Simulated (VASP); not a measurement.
# MgCd2Te3 (Immm) in VASP: single point with PBE

Aim: the single point of MgCd2Te3 with PBE.

Program: VASP 6.6.1. These are calculated values, not measurements. Logs are shortened: lines on timing, memory, paths and dates and some standing lists are left out, and cuts for length are marked.

**1. The cell of the first run**

Symmetry: Immm, No. 71, orthorhombic system. The conventional cell has a = 4.657 Å, b = 8.913 Å, c = 9.480 Å, α = 90.00°, β = 90.00°, γ = 90.00°. Mg (site symmetry mmm) has 4 Te at 2.87 Å and 2 Cd at 2.89 Å within 3.8 Å. Cd (site symmetry mm2) has 1 Mg at 2.89 Å and 4 Te at 2.97 to 3.34 Å and 1 Cd at 3.70 Å within 3.8 Å. Te (site symmetry m2m) has 2 Mg at 2.87 Å and 3 Te at 3.34 to 3.63 Å and 2 Cd at 3.34 Å within 3.8 Å. Te (site symmetry mmm) has 4 Cd at 2.97 Å and 4 Te at 3.63 Å within 3.9 Å.

The cell was generated, and may not be a known phase.

**2. Single point, PBE**

The input, INCAR:

```
PREC = Accurate
ENCUT = 520
EDIFF = 1E-7
ISMEAR = 0
SIGMA = 0.1
LREAL = False
LASPH = True
NELM = 60
ALGO = Normal
ISIF = 2
LWAVE = False
LCHARG = True
GGA = PE
LELF = True
LVHAR = True
NBANDS = 31
```

The input, KPOINTS:

```
regular mesh
0
Gamma
  10 10 10
```

The input, POSCAR:

```
MgCd2Te3
1.0
   -2.3286930126      4.4562832403      4.7399580626
    2.3286930126     -4.4562832403      4.7399580626
    2.3286930126      4.4562832403     -4.7399580626
Mg Cd Te
1 2 3
Direct
    0.5000000000      0.0000000000      0.5000000000
    0.8047591614      0.3047591614      0.5000000000
    0.1952408386      0.6952408386      0.5000000000
    0.3125937257      0.5000000000      0.8125937257
    0.6874062743      0.5000000000      0.1874062743
    0.0000000000      0.0000000000      0.0000000000
```

Potentials or basis: VASP PAW PBE potentials, release 64 (Mg, Cd, Te).

Command:

```
$ cat potpaw_PBE.64/Mg/POTCAR potpaw_PBE.64/Cd/POTCAR potpaw_PBE.64/Te/POTCAR > POTCAR
$ mpirun -np 1 vasp_std > vasp.out
```

OUTCAR:

```text
PREC = Accurate
   ENCUT = 520
   EDIFF = 1E-7
   ISMEAR = 0
   LREAL = False
   LASPH = True
   NELM = 60
   ISIF = 2
   GGA = PE

 ion  position               nearest neighbor table
   1  0.500  0.000  0.500-   5 2.87   4 2.87   5 2.87   4 2.87   3 2.89   2 2.89
   2  0.805  0.305  0.500-   1 2.89   6 2.97   6 2.97   5 3.34   4 3.34   3 3.70
   3  0.195  0.695  0.500-   1 2.89   6 2.97   6 2.97   4 3.34   5 3.34   2 3.70
   4  0.313  0.500  0.813-   1 2.87   1 2.87   5 3.34   3 3.34   2 3.34   6 3.63   6 3.63
   5  0.687  0.500  0.187-   1 2.87   1 2.87   4 3.34   2 3.34   3 3.34   6 3.63   6 3.63
   6  0.000  0.000  0.000-   2 2.97   3 2.97   3 2.97   2 2.97   4 3.63   5 3.63   5 3.63   4 3.63

  LATTYP: Found a body centered orthorhombic cell.
 ALAT       =     4.6573860252
 B/A-ratio  =     1.9136413500
 C/A-ratio  =     2.0354585327

  Lattice vectors:

 A1 = (  -2.3286930126,   4.4562832403,   4.7399580626)
 A2 = (   2.3286930126,  -4.4562832403,   4.7399580626)
 A3 = (   2.3286930126,   4.4562832403,  -4.7399580626)

Analysis of symmetry for initial positions (statically):
=====================================================================
 Subroutine PRICEL returns:
 Original cell was already a primitive cell.

 Routine SETGRP: Setting up the symmetry group for a
 body centered orthorhombic supercell.

 Subroutine GETGRP returns: Found  8 space group operations
 (whereof  8 operations were pure point group operations)
 out of a pool of  8 trial point group operations.

The static configuration has the point symmetry D_2h.

Analysis of symmetry for dynamics (positions and initial velocities):
=====================================================================
 Subroutine PRICEL returns:
 Original cell was already a primitive cell.

 Routine SETGRP: Setting up the symmetry group for a
 body centered orthorhombic supercell.

 Subroutine GETGRP returns: Found  8 space group operations
 (whereof  8 operations were pure point group operations)
 out of a pool of  8 trial point group operations.

The dynamic configuration has the point symmetry D_2h.

 Subroutine INISYM returns: Found  8 space group operations
 (whereof  8 operations are pure point group operations),
 and found     1 'primitive' translations

[... 103 lines left out ...]
   LREAL  =      F    real-space projection
   EDIFFG = 0.1E-05   stopping-criterion for IOM
   NSW    =      0    number of steps for IOM
   IBRION =     -1    ionic relax: 0-MD 1-quasi-New 2-CG
   NFREE  =      0    steps in history (QN), initial steepest desc. (CG)
   ISIF   =      2    stress and relaxation
   ISYM   =      2    0-nonsym 1-usesym 2-fastsym
   POTIM  = 0.5000    time-step for ionic-motion
   TEBEG  =    0.0;   TEEND  =   0.0 temperature during run
   PSTRESS=    0.0 pullay stress
   NELECT =      44.0000    total number of electrons
   NUPDOWN=      -1.0000    fix difference up-down
   EMIN   =  10.00;   EMAX   =-10.00  energy-range for DOS
   EFERMI =   0.00;   METHOD = LEGACY
   ISMEAR =     0;   SIGMA  =   0.10  broadening in eV -4-tet -1-fermi 0-gaus
   EFERMI_NEDOS =   21; number of points for ismear=-14 and -15
   IALGO  =     38    algorithm
   IMIX   =      4    mixing-type and parameters
     AMIX     =   0.40;   BMIX     =  1.00
     AMIX_MAG =   1.60;   BMIX_MAG =  1.00
  volume/ion in A,a.u.               =      32.79       221.29
  Fermi-wavevector in a.u.,A,eV,Ry     =   0.993694  1.877809 13.434763  0.987427
  Thomas-Fermi vector in A             =   2.125593
   LORBIT       =      0    0 simple, 1 ext, 2 COOP (PROOUT), +10 PAW based schemes
   GGA     = PE    functional components
   LHFCALC =     F    Hartree Fock is set to
   AEXX    =    0.0000 exact exchange contribution
   IVDW    =     0    specifies the selected vdW correction
   LEPSILON=     F    determine dielectric tensor
   LRPA    =     F    only Hartree local field effects (RPA)
 non-spin polarized calculation
 Gauss-broadening in eV      SIGMA  =   0.10
  energy-cutoff  :      520.00
  volume of cell :      196.75
 maximum number of plane-waves:      5338
 NGX is ok and might be reduce to    54

 number of electron      43.9999991 magnetization

 Free energy of the ion-electron system (eV)
  ---------------------------------------------------
  ext. energy  EPLUGINS =         0.00000000
  ---------------------------------------------------
  free energy    TOTEN  =       -12.57592709 eV

  energy without entropy =      -12.55886798  energy(sigma->0) =      -12.56739753

 E-fermi :   2.9609     XC(G=0):  -8.6903

 val. band max:        2.9538513904   @ k =  -0.4000  -0.3000   0.2000
 cond. band min:       2.9656980301   @ k =  -0.4000   0.5000   0.2000
 fundamental gap:      0.0118466397
 Fermi energy:         2.9608584399

 k-point     1 :       0.0000    0.0000    0.0000
  band No.  band energies     occupation
      1      -8.7844      2.00000
      2      -7.6029      2.00000
      3      -7.3765      2.00000
      4      -5.5964      2.00000
      5      -5.5325      2.00000
      6      -5.4254      2.00000
[... 805 lines left out ...]
     30       8.0723      0.00000
     31       8.3526      0.00000

 [... further k-points ...]

------------------------ aborting loop because EDIFF is reached ----------------------------------------

  FORCE on cell =-STRESS in cart. coord.  units (eV):
  Direction    XX          YY          ZZ          XY          YZ          ZX
  --------------------------------------------------------------------------------------
  -------------------------------------------------------------------------------------
  Total        0.0668117      0.0053579      0.0790610      0.0000000      0.0000000      0.0000000
  in kB        0.5440560      0.0436303      0.6438033      0.0000000      0.0000000      0.0000000
  external PRESSURE =       0.4104965 kB  Pullay stress =       0.0000000 kB

 VOLUME and BASIS-vectors are now :
 -----------------------------------------------------------------------------
  energy-cutoff  :      520.00
  volume of cell :      196.75
      direct lattice vectors                 reciprocal lattice vectors
    -2.328693013  4.456283240  4.739958063     0.000000000  0.112201127  0.105486165
     2.328693013 -4.456283240  4.739958063     0.214712715  0.000000000  0.105486165
     2.328693013  4.456283240 -4.739958063     0.214712715  0.112201127  0.000000000

 POSITION                                       TOTAL-FORCE (eV/Angst)
 -----------------------------------------------------------------------------------
      0.00000      4.45628      0.00000         0.000000      0.000000     -0.000000
      0.00000      4.45628      2.88909        -0.000000      0.000000     -0.022833
      2.32869      0.00000      1.85087         0.000000      0.000000      0.022833
      2.32869      2.78601      0.00000        -0.000000      0.009540     -0.000000
      0.00000      1.67027      4.73996         0.000000     -0.009540     -0.000000
      0.00000      0.00000      0.00000         0.000000      0.000000      0.000000
 -----------------------------------------------------------------------------------
    total drift:                               -0.000000      0.000000     -0.000000

  FREE ENERGIE OF THE ION-ELECTRON SYSTEM (eV)
  ---------------------------------------------------
  free  energy   TOTEN  =       -12.5759270882 eV

  energy  without entropy=      -12.5588679782  energy(sigma->0) =      -12.56739753
```

OSZICAR:

```text
N       E                     dE             d eps       ncg     rms          rms(c)
DAV:   1     0.241304941808E+03    0.24130E+03   -0.18224E+04 10602   0.119E+03
DAV:   2     0.126755676685E+01   -0.24004E+03   -0.23090E+03 11982   0.266E+02
DAV:   3    -0.129187176331E+02   -0.14186E+02   -0.14026E+02 12955   0.625E+01
DAV:   4    -0.131330310803E+02   -0.21431E+00   -0.21414E+00 12927   0.705E+00
DAV:   5    -0.131358640282E+02   -0.28329E-02   -0.28328E-02 12888   0.852E-01    0.853E+00
DAV:   6    -0.126014333224E+02    0.53443E+00   -0.14158E+00 12191   0.748E+00    0.602E+00
DAV:   7    -0.125775715350E+02    0.23862E-01   -0.26470E-01 12513   0.223E+00    0.210E+00
DAV:   8    -0.125758403954E+02    0.17311E-02   -0.20301E-02 11645   0.992E-01    0.518E-01
DAV:   9    -0.125758778467E+02   -0.37451E-04   -0.25660E-03 12401   0.288E-01    0.952E-02
DAV:  10    -0.125759031631E+02   -0.25316E-04   -0.18224E-04 11723   0.810E-02    0.612E-02
DAV:  11    -0.125759265469E+02   -0.23384E-04   -0.53075E-05 12305   0.339E-02    0.231E-02
DAV:  12    -0.125759276453E+02   -0.10984E-05   -0.60229E-06 11806   0.109E-02    0.936E-03
DAV:  13    -0.125759274374E+02    0.20795E-06   -0.70139E-07 12492   0.407E-03    0.252E-03
DAV:  14    -0.125759271615E+02    0.27583E-06   -0.13880E-07  7359   0.191E-03    0.866E-04
DAV:  15    -0.125759270882E+02    0.73369E-07   -0.29589E-08  6190   0.783E-04
   1 F= -.12575927E+02 E0= -.12567398E+02  d E =-.170591E-01
```

Run time: 53 min. Hardware: 1 thread of Intel Xeon 8259CL, shared host; peak memory 1.1 GiB.

What came out:

```yaml
Free_energy: -12.5759 eV
Pressure: 0.0 GPa
Largest_force: 0.023 eV/Å
Band_gap_on_the_k_mesh: zero (bands 22 and 23 overlap by 0.65 eV)
```

Forces on the atoms (eV/Å):
```
Mg   0.000  0.000  0.000
Cd   0.000  0.000 -0.023
Cd   0.000  0.000  0.023
Te   0.000  0.010  0.000
Te   0.000 -0.010  0.000
Te   0.000  0.000  0.000
```

Levels at points of the mesh, in eV from the Fermi level:
```csv
k point,band 20,band 21,band 22,band 23,band 24,band 25
"(0.00, 0.00, 0.00)",-1.87,-1.47,-1.10,0.56,0.98,1.51
"(0.50, 0.00, 0.00)",-0.95,-0.71,-0.36,0.66,0.67,2.66
"(0.00, 0.50, 0.00)",-1.14,-0.74,-0.54,-0.48,-0.15,2.87
"(0.50, 0.50, 0.00)",-1.42,-1.38,-0.22,1.00,1.25,2.82
"(0.50, 0.50, 0.50)",-0.95,-0.82,-0.59,0.81,1.41,1.87
```

Caveat: semilocal functionals underestimate gaps, and a narrow one can read as zero; spin-orbit coupling is left out, which moves the levels of the heavy elements.
